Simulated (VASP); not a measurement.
Te2Mo: relaxation of cell and atoms with PBE

Te2Mo:

```xyz
3
Lattice="3.2861 0.0000 0.0000 0.0000 3.2861 0.0000 0.0000 0.0000 8.0953" Properties=species:S:1:pos:R:3 pbc="T T T"
Te    0.0000    0.0000    5.7269
Te    0.0000    0.0000    2.3684
Mo    1.6431    1.6431    4.0476
```

The cell was generated, and may not be a known phase.

- Program: VASP 6.6.1
- Task: relaxation of cell and atoms
- Functional: PBE
- Potentials or basis: VASP PAW PBE potentials, release 64 (Te, Mo_sv)
- Cutoff: 600 eV
- k mesh: 14 × 14 × 6
- Occupations: gaussian, width 0.1 eV
- Spin: no spin polarisation
- Dipole correction: no
- Further INCAR settings: ALGO = Normal; EDIFF = 1e-06; IBRION = 2; EDIFFG = -0.01; NSW = 100; ISIF = 3

* Energy gained by relaxing: 0.0 meV/atom
* Ionic steps: 2
* Pressure after relaxing: 0.0 GPa
* Band gap on the k mesh: zero (bands 13 and 14 overlap by 0.73 eV)

Forces in eV/Å, atoms in the order of the input:
```
Te   0.000  0.000 -0.003
Te   0.000  0.000  0.003
Mo   0.000  0.000  0.000
```

Final structure:
```xyz
3
Lattice="3.2853 0.0000 0.0000 0.0000 3.2853 0.0000 0.0000 0.0000 8.0997" Properties=species:S:1:pos:R:3 pbc="T T T"
Te    0.0000    3.2853    5.7307
Te    3.2853    0.0000    2.3690
Mo    1.6426    1.6426    4.0499
```

Levels at points of the mesh, in eV from the Fermi level:
```csv
k point,band 11,band 12,band 13,band 14,band 15,band 16
"(0.00, 0.00, 0.00)",-1.80,-0.77,0.31,0.31,0.39,3.83
"(0.50, 0.00, 0.00)",-2.17,-2.13,-0.21,1.49,2.13,3.11
"(0.50, 0.50, 0.00)",-3.96,-1.06,0.68,1.74,1.74,1.74
"(0.00, 0.00, 0.50)",-1.80,-0.38,0.33,0.33,0.39,3.77
"(0.50, 0.00, 0.50)",-2.13,-2.13,-0.21,1.58,2.10,2.63
"(0.50, 0.50, 0.50)",-3.80,-1.05,0.20,1.57,1.57,1.74
```

It took 5.5 min on 1 thread of AMD EPYC 7R13 (shared host), peak memory 0.43 GiB.

Caveat: spin-orbit coupling is left out, which moves the levels of the heavy elements; this functional lacks dispersion, which binds layers or chains, so the pressure and a relaxed spacing across them are unreliable.
